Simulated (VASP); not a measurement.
# HfO2: single point with LDA

Crystal: HfO2.

```
Hf O
1.0
     4.72762   -0.04135   -0.04857
    -0.04135    4.67298    0.09127
    -0.03231    0.06072    3.29865
Hf O
2 4
Direct
  0.99834 0.99877 0.98824
  0.50593 0.51025 0.49128
  0.19238 0.80026 0.50051
  0.30361 0.29921 0.01615
  0.70224 0.69602 0.01021
  0.79750 0.19549 0.49362
```

This cell differs from its parent crystal: atoms moved at random and the cell strained at random.

* Program: VASP 6.6.1
* Task: single point
* Functional: LDA
* Potentials or basis: VASP PAW LDA potentials, release 64 (Hf_pv, O)
* Cutoff: 600 eV
* k mesh: 6 × 6 × 8
* Occupations: gaussian, width 0.05 eV
* Spin: no spin polarisation
* Dipole correction: no
* Further INCAR settings: ALGO = Normal; EDIFF = 1e-06; NBANDS = 31

| Quantity | Value |
| --- | --- |
| Pressure | -2.7 GPa |
| Largest force | 1.336 eV/Å |
| Band gap on the k mesh | 3.69 eV |

Forces on the atoms (eV/Å):
```
Hf   0.590  0.779 -0.003
Hf  -0.548 -0.839  0.439
O   -0.312  0.340  0.334
O    0.778  0.945 -0.224
O   -0.971 -0.777 -0.489
O    0.463 -0.447 -0.058
```

Stress tensor (GPa, compression positive):
```
  2.74   4.92   2.16
  4.92   3.50  -5.32
  2.16  -5.32 -14.46
```

Levels at points of the mesh, in eV from the valence-band top:
```tsv
k point	band 18	band 19	band 20	band 21	band 22	band 23	band 24	band 25	band 26	band 27
(0.00, 0.00, 0.00)	-1.69	-0.90	-0.49	-0.41	0.00	3.69	3.73	5.12	5.30	5.43
(0.50, 0.00, 0.00)	-2.74	-1.81	-1.64	-0.76	-0.55	4.26	4.38	5.87	6.27	6.30
(0.00, 0.50, 0.00)	-2.72	-1.84	-1.64	-0.88	-0.54	4.30	4.39	5.92	6.25	6.32
(0.50, 0.50, 0.00)	-1.66	-1.42	-1.26	-0.74	-0.70	4.02	4.06	5.37	5.51	6.34
(0.00, 0.00, 0.50)	-2.35	-1.81	-1.78	-0.96	-0.86	5.37	5.54	5.62	5.88	6.09
(0.50, 0.00, 0.50)	-1.92	-1.78	-1.61	-1.03	-0.91	4.04	4.14	5.75	5.91	6.92
(0.00, 0.50, 0.50)	-1.83	-1.69	-1.62	-1.05	-0.82	4.00	4.27	5.78	5.95	6.84
(0.50, 0.50, 0.50)	-1.76	-1.42	-1.06	-0.50	-0.44	4.87	5.29	5.65	5.84	5.96
```

Wall time 7.4 min on 1 thread of Oxide Virtual Turin-like Processor, on a shared host, peak memory 0.38 GiB.

Caveat: the cell differs from its parent crystal (atoms moved at random and the cell strained at random); the stress differs along the axes, from -14 to 3 GPa; spin-orbit coupling is left out, which moves the levels of the heavy elements; forces of over 1 eV/Å act on the atoms, so gaps and moduli don't describe the material at rest. A k mesh can miss the band edges.
